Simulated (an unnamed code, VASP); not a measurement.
## One calculation of Ca, two programs

The input INCAR:

```
SYSTEM = Ca
ALGO = Fast
EDIFF = 1E-7
ENCUT = 520
ISIF = 2
ISMEAR = 0
LASPH = .TRUE.
LCHARG = .TRUE.
LELF = .TRUE.
LREAL = .FALSE.
LVHAR = .TRUE.
LWAVE = .FALSE.
NBANDS = 11
NELM = 80
PREC = Accurate
SIGMA = 0.15
```

The input KPOINTS:

```
k-points
0
G
  14 14 14
  0 0 0
```

The input POSCAR:

```
Ca
1.0
    0.0000000000      2.7942000000      2.7942000000
    2.7103740000      0.0000000000      2.7942000000
    2.7103740000      2.7942000000      0.0000000000
Ca
1
Direct
    0.0000000000      0.0000000000      0.0000000000
```

Input for the unnamed code:

```yaml
crystal:
  lattice:
    - [0.0, 2.7942, 2.7942]
    - [2.710374, 0.0, 2.7942]
    - [2.710374, 2.7942, 0.0]
  atoms:
    - { symbol: Ca, position: [0.0, 0.0, 0.0] }
basis:
  ecutwfc: 420
kpoints:
  mp_grid: { grid: [14, 14, 14] }
hamiltonian:
  xc: lda
scf:
  occupations: { method: gaussian, width: 0.15 }
output:
  forces: true
  stress: true
  eigenvalues: true
```

Change from the starting cell: strain -0.0300 x Voigt [1, 0, 0, 0, 0, 0], atoms carried along.

Alike in both runs: task single point; functional LDA; k mesh 14 × 14 × 14; occupations gaussian, width 0.15 eV; no spin polarisation.

|  | VASP | unnamed code |
| --- | --- | --- |
| version | VASP 6.6.1 | unnamed code |
| potentials or method | VASP PAW LDA potentials, release 64 (Ca_sv) | scalar-relativistic, plane waves, PAW |
| plane-wave cutoff (eV) | 520 | 420 |
| valence electrons in the cell | 10 | 10 |

```tsv
	VASP	unnamed code	unnamed code less VASP
gap on the k mesh at the Fermi level (eV)	none	none	-
pressure (GPa)	-1.7	-1.7	0.00
traceless stress, the component that is largest in VASP (GPa)	0.13	0.13	0.000
```

LDA's correlation is that of Perdew and Zunger in VASP and of Perdew and Wang (1992) in the unnamed code. A gap of «none» marks a metal or a gap that the smearing closes.

Time and hardware:

- unnamed code: 4.9 s of wall time on 1 thread (processor not recorded), started by `dft run input.yaml --threads 1 --pin off --max-ram 1228MiB --backend cpu --events-out ev --progress --plain --runs-dir out`.

Each run was timed once on a shared host, so it is rough. A time includes anything else that the run computed. The unnamed code was a development build.
